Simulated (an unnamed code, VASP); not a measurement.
# Zr2Si3 in VASP and in the unnamed code

Contents of INCAR:

```
PREC = Accurate ; ENCUT = 600
EDIFF = 1E-7 ; ISMEAR = 0
SIGMA = 0.1 ; LREAL = F
LASPH = T ; NELM = 80
ALGO = Normal ; ISIF = 3
LWAVE = F ; LCHARG = F
GGA = PE ; IBRION = 2
NSW = 90 ; EDIFFG = -0.04
```

The input KPOINTS:

```
Automatic mesh
0
Gamma
  6 6 4
```

POSCAR

```
Zr2Si3
1.0
    4.1276553900      0.0000000000      0.0000000000
   -2.0638277000      3.5746544300      0.0000000000
    0.0000000000      0.0000000000      5.0686112500
Zr Si
2 3
Direct
    0.6666666700      0.3333333300      0.5000000000
    0.3333333300      0.6666666700      0.0000000000
    0.0000000000      0.0000000000      0.7454000100
    0.0000000000      0.0000000000      0.2545999900
    0.6666666700      0.3333333300      0.0000000000
```

Input for the unnamed code:

```yaml
crystal:
  lattice:
    - [4.12765539, 0.0, 0.0]
    - [-2.0638277, 3.57465443, 0.0]
    - [0.0, 0.0, 5.06861125]
  atoms:
    - { symbol: Zr, position: [0.66666667, 0.33333333, 0.5] }
    - { symbol: Zr, position: [0.33333333, 0.66666667, 0.0] }
    - { symbol: Si, position: [0.0, 0.0, 0.74540001] }
    - { symbol: Si, position: [0.0, 0.0, 0.25459999] }
    - { symbol: Si, position: [0.66666667, 0.33333333, 0.0] }
basis:
  ecutwfc: 420
kpoints:
  mp_grid: { grid: [6, 6, 4] }
hamiltonian:
  xc: pbe
scf:
  occupations: { method: gaussian, width: 0.1 }
  lower_state_search: "off"
output:
  forces: true
  stress: true
  eigenvalues: true
relax:
  adjacent_minimum: "off"
  f_tol: 0.04
  max_steps: 70
  cell: { stress_tol: 0.4 }
```

Change from the starting cell: species swapped into the Fe3Ge2 type (P-6m2, No. 187).

Alike in both runs: task relaxation of cell and atoms; functional PBE; k mesh 6 × 6 × 4; occupations gaussian, width 0.1 eV; no spin polarisation.

|  | VASP | unnamed code |
| --- | --- | --- |
| version | VASP 6.6.1 | unnamed code |
| potentials or method | VASP PAW PBE potentials, release 64 (Zr_sv, Si), cutoff 600 eV | scalar-relativistic, plane waves, PAW |
| valence electrons in the cell | 36 | 36 |

|  | VASP | unnamed code | unnamed code less VASP |
| --- | --- | --- | --- |
| gap on the k mesh at the Fermi level, each at its own relaxed structure (eV) | none | none | - |
| relaxed volume (Å³/atom) | 18.38 | 18.38 | -0.006 |
| relaxed cell length with the largest relative difference (Å) | 5.245 | 5.257 | +0.0121 |

A gap of «none» marks a metal or a gap that the smearing closes.

Noted on VASP's run: the volume moved by over 15 %.

How long it took:

- unnamed code: 39 s of wall time on 1 thread of an Intel Xeon at 2.5 GHz (Skylake/Cascade Lake), started by `dft run input.yaml --threads 1 --pin off --max-ram 2560MiB --backend cpu --events-out ev --progress --plain --runs-dir out`.

Each time is that of a single run on a shared host, so it is rough. The unnamed code's time covers its whole relaxation, of 5 steps. The unnamed code was a development build. These times show the scale of the cost.
